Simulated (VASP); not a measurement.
Set up this calculation in VASP 6.6.1, as the native input.

- Task: single point
- Functional: PBE
- Potentials or basis: VASP PAW PBE potentials, release 64 (Ti_sv, O)
- Cutoff: 520 eV
- k mesh: 1 × 1 × 1, shifted
- Occupations: fermi-dirac, width 0.01 eV
- Spin: no spin polarisation
- Dipole correction: no
- Further INCAR settings: ALGO = Normal; EDIFF = 1e-06; NBANDS = 117

The structure of Ti8O17 (a cell with a defect) lies in POSCAR:

```
Ti8O17
1.0
    0.0000000000     -7.5970067500      0.0000000000
    7.5970067500      0.0000000000      0.0000000000
   -1.8992516900      1.8992516900      4.8515712600
Ti O
8 17
Direct
    0.0091809820      0.0026419592      0.0094695095
    0.3734857327      0.1144355482      0.4842220951
    0.0138127831      0.5055142022     -0.0000243220
    0.3886562635      0.6503527534      0.5085346309
    0.5205411441      0.0210342825      0.0180974359
    0.8896875753      0.1144090750      0.5082625541
    0.5200106365      0.5125086029      0.0275778697
    0.8937977181      0.6210750435      0.5054739730
    0.4956351105      0.2410576086      0.9196628805
    0.0974331532      0.0011504956      0.3819500736
    0.2836200526      0.0351066496      0.0845387974
    0.3939348048      0.4046499460      0.5838590939
    0.4934131265      0.7353489389      0.9169905504
    0.1189941995      0.6154868478      0.4228953652
    0.2856117506      0.5417484191      0.0951403113
    0.4372924430      0.9062410852      0.5987787965
    0.9929749352      0.2335118743      0.9148967957
    0.6167746754      0.1144744767      0.4156344186
    0.7878176221      0.0457257449      0.0967548398
    0.9072467045      0.3985772868      0.5880554664
    0.9933805247      0.7265741276      0.9037488609
    0.6139692597      0.5896462591      0.4204864549
    0.7867760034      0.5398321660      0.0913794679
    0.8831485358      0.8987179573      0.6006651956
    0.2128960060      0.2965327620      0.5213065756
```

These files were run (other wordings do the same):

INCAR

```
SYSTEM = Ti8O17
  PREC = Accurate
  ENCUT = 520
  EDIFF = 1E-6
  ISMEAR = -1
  SIGMA = 0.01
  LREAL = .FALSE.
  LASPH = .TRUE.
  NELM = 120
  ALGO = Normal
  ISIF = 2
  LWAVE = .FALSE.
  LCHARG = .TRUE.
  GGA = PE
  LELF = .TRUE.
  LVHAR = .TRUE.
  NBANDS = 117
  GGA_COMPAT = .FALSE.
```

KPOINTS

```
Automatic mesh
0
Gamma
  1 1 1
  0.25 0.25 0.25
```

Potentials or basis: VASP PAW PBE potentials, release 64 (Ti_sv, O).

Run with:

```console
$ cat potpaw_PBE.64/Ti_sv/POTCAR potpaw_PBE.64/O/POTCAR > POTCAR
$ mpirun -np 1 vasp_std > vasp.out
```

Results of the run:

```yaml
Pressure: 3.7 GPa
Largest_force: 0.869 eV/Å
```

Caveat: the k points lie up to 1.28 Å⁻¹ apart, too coarse for converged energies, forces and pressures.

It took 4.1 min on 1 thread of Intel Xeon 8481C, on a shared host, peak memory 0.35 GiB.
